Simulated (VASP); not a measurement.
# MnO (Fm-3m) in VASP: further runs, part 2 of 2

VASP 6.6.1. The steps go on from the part before.

## Step 5: Single point, PBEsol+U, collinear spin, ferromagnetic start

File INCAR:

```
  ALGO = Normal
  EDIFF = 1E-6
  ENCUT = 700
  GGA = PS
  GGA_COMPAT = False
  ISIF = 2
  ISMEAR = -1
  ISPIN = 2
  LASPH = True
  LCHARG = False
  LDAU = True
  LDAUJ = 0 0
  LDAUL = 2 -1
  LDAUPRINT = 1
  LDAUTYPE = 2
  LDAUU = 3 0
  LMAXMIX = 4
  LORBIT = 11
  LREAL = False
  LWAVE = False
  MAGMOM = 4 0
  NBANDS = 22
  NELM = 200
  PREC = Accurate
  SIGMA = 0.05
```

File KPOINTS:

```
k-points
0
Gamma
  10 10 10
```

File POSCAR:

```
MnO
1.0
    0.0000000000      2.2239077028      2.2239077028
    2.2239077028      0.0000000000      2.2239077028
    2.2239077028      2.2239077028      0.0000000000
Mn O
1 1
Direct
    0.0000000000      0.0000000000      0.0000000000
    0.5000000000      0.5000000000      0.5000000000
```

Run with:

```console
$ cat potpaw_PBE.64/Mn_sv/POTCAR potpaw_PBE.64/O/POTCAR > POTCAR
$ mpirun -np 1 vasp_std > vasp.out
```

Wall time 34 s (1 thread of Intel Xeon 6975P-C (Granite Rapids), shared host); peak memory 0.2 GiB.

The run converged. Its results:

```yaml
Free_energy: -16.3405 eV
Pressure: -0.8 GPa
Band_gap_on_the_k_mesh: zero (filled and empty bands overlap)
Net_moment: 5.00 μB per cell
Site_moments: Mn +4.44; O +0.18 μB
Valence_electrons_inside_the_program's_atomic_spheres: Mn 12.85; O 4.98
```

Levels at points of the mesh, in eV from the Fermi level:
Spin up:
```csv
k point,band 10,band 11,band 12,band 13,band 14,band 15,band 16,band 17
"(0.00, 0.00, 0.00)",-3.65,-3.32,-3.32,-3.32,-0.33,13.96,15.93,15.93
"(0.50, 0.00, 0.00)",-3.20,-2.53,-0.16,-0.16,3.55,7.95,11.91,11.91
"(0.50, 0.50, 0.00)",-3.25,-2.95,-2.95,-2.83,5.10,8.05,10.04,13.78
```
Spin down:
| k point | band 5 | band 6 | band 7 | band 8 | band 9 | band 10 | band 11 | band 12 |
| --- | --- | --- | --- | --- | --- | --- | --- | --- |
| (0.00, 0.00, 0.00) | -19.33 | -2.93 | -2.93 | -2.93 | 1.03 | 2.28 | 2.28 | 2.28 |
| (0.50, 0.00, 0.00) | -18.34 | -6.99 | -4.25 | -4.25 | 3.45 | 3.69 | 3.69 | 4.68 |
| (0.50, 0.50, 0.00) | -18.35 | -6.09 | -3.93 | -3.93 | 0.38 | 3.63 | 3.72 | 4.22 |

Eigenvalues of the final occupation matrices:
| site | spin | trace | eigenvalues |
| --- | --- | --- | --- |
| site 1 d | 1 | 4.58 | 0.90 0.90 0.90 0.94 0.94 |
| site 1 d | 2 | 0.16 | 0.02 0.02 0.02 0.06 0.06 |

Caveat: the PAW data sets were made with another functional, which shifts forces and pressure a little; a cell with one magnetic atom can't hold antiferromagnetic order, which such compounds often take.

## Step 6: Elastic constants, PBEsol, collinear spin, ferromagnetic start

File INCAR:

```
  PREC = Accurate
  ENCUT = 600
  EDIFF = 1E-8
  ISMEAR = -1
  SIGMA = 0.05
  LREAL = F
  LASPH = T
  NELM = 150
  ALGO = Normal
  ISIF = 3
  LWAVE = F
  LCHARG = F
  ISPIN = 2
  MAGMOM = 4 0
  LORBIT = 11
  LMAXMIX = 4
  GGA = PS
  IBRION = 6
  NFREE = 2
  POTIM = 0.015
  NSW = 1
```

File KPOINTS:

```
regular mesh
0
Gamma
  7 7 7
```

POSCAR is that of step 5.

Potentials or basis: VASP PAW PBE potentials, release 64 (Mn_pv, O).

Run with:

```console
$ cat potpaw_PBE.64/Mn_pv/POTCAR potpaw_PBE.64/O/POTCAR > POTCAR
$ mpirun -np 1 vasp_std > vasp.out
```

Wall time 10 min (1 thread of Intel Xeon Platinum 8488C (Sapphire Rapids), shared host); peak memory 0.27 GiB.

It converged, with:

| Item | Value |
| --- | --- |
| Net moment | 4.69 μB per cell |
| Site moments | Mn +4.27; O +0.18 μB |
| Valence electrons inside the program's atomic spheres | Mn 11.36; O 4.94 |
| Elastic constants C11, C12, C44 | 68, 109, 64 GPa |
| Voigt bulk modulus | 95 GPa |
| Highest phonon frequency at Γ, LO-TO splitting left out | 277 cm⁻¹ |

Phonon frequencies in cm⁻¹ (negative: imaginary):
```tsv
q point	frequencies
(0.000, 0.000, 0.000)	0 0 0 277 277 277
```

Elastic tensor in Voigt notation (GPa, in the Cartesian axes of the cell as first typed):
```
 68 109 109   0   0   0
109  68 109   0   0   0
109 109  68   0   0   0
  0   0   0  64   0   0
  0   0   0   0  64   0
  0   0   0   0   0  64
```

Clamped-ion elastic tensor (GPa):
```
 68 109 109   0   0   0
109  68 109   0   0   0
109 109  68   0   0   0
  0   0   0  64   0   0
  0   0   0   0  64   0
  0   0   0   0   0  64
```

Pressure term: the cell is under a tension of 8.5 GPa (a pressure of −8.5 GPa), the mean of the first three numbers on the first "in kB" line of OUTCAR. With IBRION = 6, VASP's tables follow a convention in which the nine constants of the upper-left block (C11, C12, …, C33) lack the cell's pressure, while stability, moduli and sound speeds follow from the slopes of stress against strain, which include it. So 8.5 GPa was taken from those nine, and the others, such as C44, are unchanged. That makes C11 68 GPa in place of 77, and the Voigt bulk modulus 95 GPa in place of 104.

Caveat: the cell is under stress, which shifts elastic constants; the elastic tensor has a negative eigenvalue, so either the cell is unstable as it stands or the mesh is too thin; the PAW data sets were made with another functional, which shifts forces and pressure a little; a cell with one magnetic atom can't hold antiferromagnetic order, which such compounds often take.

## Step 7: Single point, PBEsol+U, collinear spin, ferromagnetic start

File INCAR:

```
ALGO = Normal ; EDIFF = 1E-6
ENCUT = 700 ; GGA = PS
GGA_COMPAT = F ; ISIF = 2
ISMEAR = -1 ; ISPIN = 2
LASPH = T ; LCHARG = F
LDAU = T ; LDAUJ = 0 0
LDAUL = 2 -1 ; LDAUPRINT = 1
LDAUTYPE = 2 ; LDAUU = 5.3 0
LMAXMIX = 4 ; LORBIT = 11
LREAL = F ; LWAVE = F
MAGMOM = 4 0 ; NBANDS = 22
NELM = 200 ; PREC = Accurate
SIGMA = 0.05
```

File KPOINTS:

```
k-points
0
Gamma
  10 10 10
```

POSCAR is that of step 6.

Potentials or basis: VASP PAW PBE potentials, release 64 (Mn_sv, O).

Run with:

```console
$ cat potpaw_PBE.64/Mn_sv/POTCAR potpaw_PBE.64/O/POTCAR > POTCAR
$ mpirun -np 1 vasp_std > vasp.out
```

Wall time 2.5 min (1 thread of AMD EPYC 7R43 (Zen 3), shared host); peak memory 0.17 GiB.

The run converged. Its results:

* Free energy: -15.7808 eV
* Pressure: 0.3 GPa
* Band gap on the k mesh: 0.34 eV (least direct gap 2.62 eV)
* Net moment: 5.00 μB per cell
* Site moments: Mn +4.55; O +0.14 μB
* Valence electrons inside the program's atomic spheres: Mn 12.90; O 4.99

Levels at points of the mesh, in eV from the valence-band top:
Spin up:
| k point | band 10 | band 11 | band 12 | band 13 | band 14 | band 15 | band 16 | band 17 |
| --- | --- | --- | --- | --- | --- | --- | --- | --- |
| (0.00, 0.00, 0.00) | -4.04 | -2.60 | -2.60 | -2.60 | 0.34 | 14.61 | 16.26 | 16.26 |
| (0.50, 0.00, 0.00) | -3.54 | -2.64 | 0.00 | 0.00 | 4.21 | 8.62 | 12.55 | 12.55 |
| (0.50, 0.50, 0.00) | -3.67 | -3.31 | -3.31 | -3.20 | 5.74 | 8.74 | 10.35 | 14.45 |
Spin down:
```
           k point  band 5  band 6  band 7  band 8  band 9  band 10  band 11  band 12
(0.00, 0.00, 0.00)  -18.69   -2.28   -2.28   -2.28    1.65     3.78     3.78     3.78
(0.50, 0.00, 0.00)  -17.70   -6.31   -3.47   -3.47    4.90     5.29     5.33     5.33
(0.50, 0.50, 0.00)  -17.68   -5.46   -3.29   -3.29    1.64     5.22     5.26     5.93
```

Eigenvalues of the final occupation matrices:
| site | spin | trace | eigenvalues |
| --- | --- | --- | --- |
| site 1 d | 1 | 4.67 | 0.92 0.92 0.92 0.95 0.95 |
| site 1 d | 2 | 0.13 | 0.01 0.01 0.01 0.05 0.05 |

Caveat: the PAW data sets were made with another functional, which shifts forces and pressure a little; a cell with one magnetic atom can't hold antiferromagnetic order, which such compounds often take. The state reached can hang on the start; a lower one may exist.

## Step 8: Summary

| task | level | potentials or basis | U | k mesh | cutoff (eV) | ions in elastic constants | gap on the mesh (eV) | pressure (GPa) | moment (μB) |
| --- | --- | --- | --- | --- | --- | --- | --- | --- | --- |
| single point | PBEsol+U | VASP PAW PBE potentials, release 64 (Mn_sv, O) | Mn d U = 1.0 eV | 10 × 10 × 10 | 700 | - | none | -3.7 | 4.92 |
| single point | r2SCAN+U | VASP PAW PBE potentials, release 64 (Mn_sv, O) | Mn d U = 8.0 eV | 10 × 10 × 10 | 770 | - | 1.67 | 3.0 | 5.00 |
| single point | r2SCAN+U | VASP PAW PBE potentials, release 64 (Mn_sv, O) | Mn d U = 4.0 eV | 10 × 10 × 10 | 770 | - | 0.87 | 1.8 | 5.00 |
| single point | PBEsol+U | VASP PAW PBE potentials, release 64 (Mn_sv, O) | Mn d U = 3.0 eV | 10 × 10 × 10 | 700 | - | none | -0.8 | 5.00 |
| elastic constants | PBEsol | VASP PAW PBE potentials, release 64 (Mn_pv, O) | - | 7 × 7 × 7 | 600 | relaxed | - | - | 4.69 |
| single point | PBEsol+U | VASP PAW PBE potentials, release 64 (Mn_sv, O) | Mn d U = 5.3 eV | 10 × 10 × 10 | 700 | - | 0.34 | 0.3 | 5.00 |

Alike in all rows: spin collinear, ferromagnetic start; cell as given; smearing fermi-dirac 0.05 eV.

Caveats: the PAW data sets were made with another functional, which shifts forces and pressure a little; a cell with one magnetic atom can't hold antiferromagnetic order, which such compounds often take; the cell stands under tension (at least some runs); the cell stands under pressure (at least some runs); the cell is under stress, which shifts elastic constants (at least some runs); the elastic tensor has a negative eigenvalue, so either the cell is unstable as it stands or the mesh is too thin (at least some runs).

Absolute energies hang on the potentials; compare differences alone.
